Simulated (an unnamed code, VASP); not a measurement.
**Sr: VASP beside the unnamed code**

The input INCAR:

```
  PREC = Accurate
  ENCUT = 520
  EDIFF = 1E-6
  ISMEAR = 0
  SIGMA = 0.15
  LREAL = F
  LASPH = T
  NELM = 60
  ALGO = Fast
  ISIF = 2
  LWAVE = F
  LCHARG = F
  GGA = CA
  NBANDS = 17
```

File KPOINTS:

```
regular mesh
0
Gamma
  12 12 8
```

File POSCAR:

```
Sr
1.0
    3.9108698915      0.0000000000      0.0000000000
   -1.9554349458      3.5528298300      0.0000000000
    0.0000000000      0.0000000000      6.7154259278
Sr
2
Direct
    0.2764649393      0.6666666667      0.2500000000
    0.7235350607      0.3333333333      0.7500000000
```

Input for the unnamed code:

```yaml
crystal:
  lattice:
    - [3.9108698915, 0.0, 0.0]
    - [-1.9554349458, 3.55282983, 0.0]
    - [0.0, 0.0, 6.7154259278]
  atoms:
    - { symbol: Sr, position: [0.2764649393, 0.6666666667, 0.25] }
    - { symbol: Sr, position: [0.7235350607, 0.3333333333, 0.75] }
basis:
  ecutwfc: 420
kpoints:
  mp_grid: { grid: [12, 12, 8] }
hamiltonian:
  xc: lda
scf:
  occupations: { method: gaussian, width: 0.15 }
output:
  forces: true
  stress: true
  eigenvalues: true
```

Change from the starting cell: mode 4 frozen in at -0.233 Å, normal strain along x -0.0467.

Alike in both runs: task single point; functional LDA; k mesh 12 × 12 × 8; occupations gaussian, width 0.15 eV; no spin polarisation.

```csv
,VASP,unnamed code
version,VASP 6.6.1,unnamed code
potentials or method,"VASP PAW LDA potentials, release 64 (Sr_sv)","scalar-relativistic, plane waves, PAW"
plane-wave cutoff (eV),520,420
valence electrons in the cell,20,20
```

|  | VASP | unnamed code | unnamed code less VASP |
| --- | --- | --- | --- |
| gap on the k mesh at the Fermi level (eV) | none | none | - |
| pressure (GPa) | 0.6 | 0.6 | 0.00 |
| traceless stress, the component that is largest in VASP (GPa) | 0.67 | 0.67 | -0.005 |
| rms of the force components (eV/Å) | 0.093 | 0.093 | -0.0002 |

LDA's correlation is that of Perdew and Zunger in VASP and of Perdew and Wang (1992) in the unnamed code. Atom by atom the forces differ by 0.000 eV/Å (rms over components). A gap of «none» marks a metal or a gap that the smearing closes.

Run times:

- unnamed code: 17 s of wall time on 1 thread of an Arm Neoverse V2, started by `dft run input.yaml --threads 1 --pin off --max-ram 2048MiB --backend cpu --events-out ev --progress --plain --runs-dir out`.

Each time is that of a single run on a host shared with other jobs, which can slow it. A run may also have computed things that aren't shown. The unnamed code was a development build.
